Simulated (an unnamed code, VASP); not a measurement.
**One calculation of Hf18ZnH8C2O37, two programs**

```
CELL_PARAMETERS angstrom
10.77631 0.00000 0.00000
5.38815 9.33256 0.00000
0.00000 0.00000 19.89941
ATOMIC_POSITIONS crystal
Hf 0.88889 0.22222 0.16248
Hf 0.22222 0.22222 0.16248
Hf 0.55556 0.22222 0.16248
Hf 0.88889 0.55556 0.16248
Hf 0.22222 0.55556 0.16248
Hf 0.55556 0.55556 0.16248
Hf 0.88889 0.88889 0.16248
Hf 0.22222 0.88889 0.16248
Hf 0.55556 0.88889 0.16248
Hf 0.99517 0.00299 0.30495
Hf 0.33371 0.00463 0.30499
Hf 0.66720 0.99918 0.30377
Hf 0.99958 0.33384 0.30541
Hf 0.33351 0.32708 0.30521
Hf 0.67264 0.32835 0.30508
Hf 0.99864 0.66759 0.30532
Hf 0.31785 0.68580 0.31063
Hf 0.66849 0.66577 0.30537
O 0.10909 0.44424 0.34362
O 0.47905 0.37523 0.36231
O 0.78115 0.44173 0.34318
O 0.09345 0.79030 0.34256
O 0.44873 0.79621 0.34855
O 0.78017 0.77695 0.34428
O 0.10905 0.11553 0.34441
O 0.44465 0.10805 0.34400
O 0.78111 0.10798 0.34398
O 0.00000 0.00000 0.19933
O 0.33333 0.00000 0.19933
O 0.66667 0.00000 0.19933
O 0.00000 0.33333 0.19933
O 0.33333 0.33333 0.19933
O 0.66667 0.33333 0.19933
O 0.00000 0.66667 0.19933
O 0.33333 0.66667 0.19933
O 0.66667 0.66667 0.19933
O 0.88809 0.22245 0.26719
O 0.22253 0.22313 0.26747
O 0.55597 0.22139 0.26579
O 0.88721 0.55742 0.26741
O 0.23490 0.55156 0.27386
O 0.54633 0.55525 0.27457
O 0.88469 0.89030 0.26589
O 0.22270 0.89139 0.26992
O 0.55830 0.88795 0.26637
O 0.77778 0.77778 0.12563
O 0.11111 0.77778 0.12563
O 0.44444 0.77778 0.12563
O 0.77778 0.11111 0.12563
O 0.11111 0.11111 0.12563
O 0.44444 0.11111 0.12563
O 0.77778 0.44444 0.12563
O 0.11111 0.44444 0.12563
O 0.44444 0.44444 0.12563
O 0.36041 0.62285 0.40616
H 0.31082 0.71954 0.44953
H 0.43563 0.46287 0.39332
H 0.29172 0.81344 0.54868
H 0.16179 0.85108 0.48586
H 0.25778 0.94167 0.48380
H 0.73895 0.68154 0.45278
H 0.67622 0.67377 0.53384
H 0.73544 0.52496 0.47835
Zn 0.48017 0.72205 0.45071
C 0.26934 0.83624 0.49495
C 0.67791 0.64232 0.48117
```

Alike in both runs: task single point; functional PBE; dispersion D3(BJ); k mesh 1 × 1 × 1; occupations gaussian, width 0.4 eV; no spin polarisation.

```csv
,VASP,unnamed code
version,VASP 6.6.1,unnamed code
potentials or method,"VASP PAW PBE potentials, release 64 (Hf_pv, O, H, Zn, C)","scalar-relativistic, plane waves, PAW"
plane-wave cutoff (eV),520,420
valence electrons in the cell,430,718
```

```csv
,VASP,unnamed code,unnamed code less VASP
rms of the force components (eV/Å),0.221,0.213,-0.0079
```

VASP's potentials hold 430 valence electrons a cell and the unnamed code's 718, so a difference there can come from the potentials and not from the codes.

Spin-orbit coupling is off throughout.

How long it took:

- unnamed code: 3.1 s of wall time on 1 NVIDIA H100 GPU, with 4 threads of an AMD EPYC 7R13 (Zen 3).

Each time is that of a single run on a host shared with other jobs, which can slow it. A run may also have computed things that aren't shown. The unnamed code was a development build.
